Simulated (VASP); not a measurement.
Write the native input for VASP 6.6.1 that does the following.

```yaml
Task: single point
Functional: r2SCAN
Potentials_or_basis: VASP PAW PBE potentials, release 64 (C)
Cutoff: 660 eV
k_mesh: 10 × 10 × 4
Occupations: gaussian, width 0.01 eV
Spin: no spin polarisation
Dipole_correction: no
Further_INCAR_settings: ALGO = Normal; EDIFF = 1e-06; NBANDS = 16
```

C:

```xyz
4
Lattice="2.5048 0.0000 0.0000 -1.2524 2.1693 0.0000 0.0000 0.0000 6.9845" Properties=species:S:1:pos:R:3 pbc="T T T"
C     0.0000    0.0000    0.0174
C     0.0000    0.0000    3.5097
C     0.0000    1.4462    0.0175
C     1.2524    0.7231    3.5097
```

This cell differs from its parent crystal: in-plane strain +0.02.

The input as run:

POSCAR

```
C
1.0
    2.5048452167      0.0000000000      0.0000000000
   -1.2524226084      2.1692595902      0.0000000000
    0.0000000000      0.0000000000      6.9844902091
C
4
Direct
    0.0000000000      0.0000000000      0.0024974159
    0.0000000000      0.0000000000      0.5024974159
    0.3333333333      0.6666666667      0.0025025841
    0.6666666667      0.3333333333      0.5025025841
```

INCAR.step1

```
SYSTEM = C
  PREC = Accurate
  ENCUT = 660
  ISMEAR = 0
  SIGMA = 0.01
  LREAL = .FALSE.
  LASPH = .TRUE.
  NELM = 120
  NBANDS = 16
  GGA = PE
  ALGO = Normal
  EDIFF = 1E-5
  LWAVE = .TRUE.
  LCHARG = .FALSE.
  GGA_COMPAT = .FALSE.
```

INCAR.step2

```
SYSTEM = C
  PREC = Accurate
  ENCUT = 660
  EDIFF = 1E-6
  ISMEAR = 0
  SIGMA = 0.01
  LREAL = .FALSE.
  LASPH = .TRUE.
  NELM = 120
  ALGO = Normal
  ISIF = 2
  LWAVE = .FALSE.
  LCHARG = .TRUE.
  METAGGA = R2SCAN
  LMIXTAU = .TRUE.
  LELF = .TRUE.
  LVHAR = .TRUE.
  NBANDS = 16
  ISTART = 1
  GGA_COMPAT = .FALSE.
```

KPOINTS

```
regular mesh
0
G
  10 10 4
  0 0 0
```

Potentials or basis: VASP PAW PBE potentials, release 64 (C).

The run is started by

```bash
$ cat potpaw_PBE.64/C/POTCAR > POTCAR
$ cp INCAR.step1 INCAR
$ mpirun -np 1 vasp_std > vasp.out
$ cp INCAR.step2 INCAR
$ mpirun -np 1 vasp_std > vasp.out
```

It gave:

```
Pressure : -14.8 GPa
```

Caveat: the cell differs from its parent crystal (in-plane strain +0.02); the stress differs along the axes, from -22 to -0 GPa; the PAW data sets were made with another functional, which shifts forces and pressure a little.

It took 110 s on 1 thread of Intel(R) Xeon(R) Processor (Emerald Rapids), with other jobs on the host, peak memory 0.19 GiB.
